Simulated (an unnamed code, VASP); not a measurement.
# Two plane-wave programs on BiIr3

INCAR

```
PREC = Accurate
ENCUT = 600
EDIFF = 1E-7
ISMEAR = 0
SIGMA = 0.1
LREAL = F
LASPH = T
NELM = 100
ALGO = Fast
ISIF = 3
LWAVE = F
LCHARG = F
GGA = PE
IBRION = 2
NSW = 90
EDIFFG = -0.04
```

The input KPOINTS:

```
regular mesh
0
Gamma
  6 6 6
```

File POSCAR:

```
BiIr3
1.0
   -1.9983767777      1.9983767777      4.4639065684
    1.9983767777     -1.9983767777      4.4639065684
    1.9983767777      1.9983767777     -4.4639065684
Bi Ir
1 3
Direct
    0.0000000000      0.0000000000      0.0000000000
    0.5000000000      0.5000000000      0.0000000000
    0.2500000000      0.7500000000      0.5000000000
    0.7500000000      0.2500000000      0.5000000000
```

Input for the unnamed code:

```yaml
crystal:
  lattice:
    - [-1.9983767777, 1.9983767777, 4.4639065684]
    - [1.9983767777, -1.9983767777, 4.4639065684]
    - [1.9983767777, 1.9983767777, -4.4639065684]
  atoms:
    - { symbol: Bi, position: [0.0, 0.0, 0.0] }
    - { symbol: Ir, position: [0.5, 0.5, 0.0] }
    - { symbol: Ir, position: [0.25, 0.75, 0.5] }
    - { symbol: Ir, position: [0.75, 0.25, 0.5] }
basis:
  ecutwfc: 420
kpoints:
  mp_grid: { grid: [6, 6, 6] }
hamiltonian:
  xc: pbe
scf:
  occupations: { method: gaussian, width: 0.1 }
  lower_state_search: "off"
output:
  forces: true
  stress: true
  eigenvalues: true
relax:
  adjacent_minimum: "off"
  f_tol: 0.04
  max_steps: 70
  cell: { stress_tol: 0.4 }
```

Alike in both runs: task relaxation of cell and atoms; functional PBE; k mesh 6 × 6 × 6; occupations gaussian, width 0.1 eV; no spin polarisation.

```csv
,VASP,unnamed code
version,VASP 6.6.1,unnamed code
potentials or method,"VASP PAW PBE potentials, release 64 (Bi_d, Ir)","scalar-relativistic, plane waves, PAW"
plane-wave cutoff (eV),600,420
valence electrons in the cell,42,66
```

|  | VASP | unnamed code | unnamed code less VASP |
| --- | --- | --- | --- |
| gap on the k mesh at the Fermi level, each at its own relaxed structure (eV) | none | none | - |
| relaxed volume (Å³/atom) | 17.04 | 17.02 | -0.016 |
| relaxed length of the cell vector where the two differ most in proportion (Å) | 4.915 | 4.914 | -0.0006 |

A gap of «none» marks a metal or a gap that the smearing closes. VASP's potentials hold 42 valence electrons a cell and the unnamed code's 66, so a difference there can come from the potentials and not from the codes.

The k mesh is coarse, so the values compare programs but aren't converged. Neither program's run includes spin-orbit coupling.

Time and hardware:

- unnamed code: 34 s of wall time on 1 thread of an Arm Neoverse V1, started by `dft run input.yaml --threads 1 --pin off --max-ram 2560MiB --backend cpu --events-out ev --progress --plain --runs-dir out`.

Each time is that of a single run on a host shared with other jobs, which can slow it. The unnamed code's time covers its whole relaxation, of 6 steps. The unnamed code was a development build.
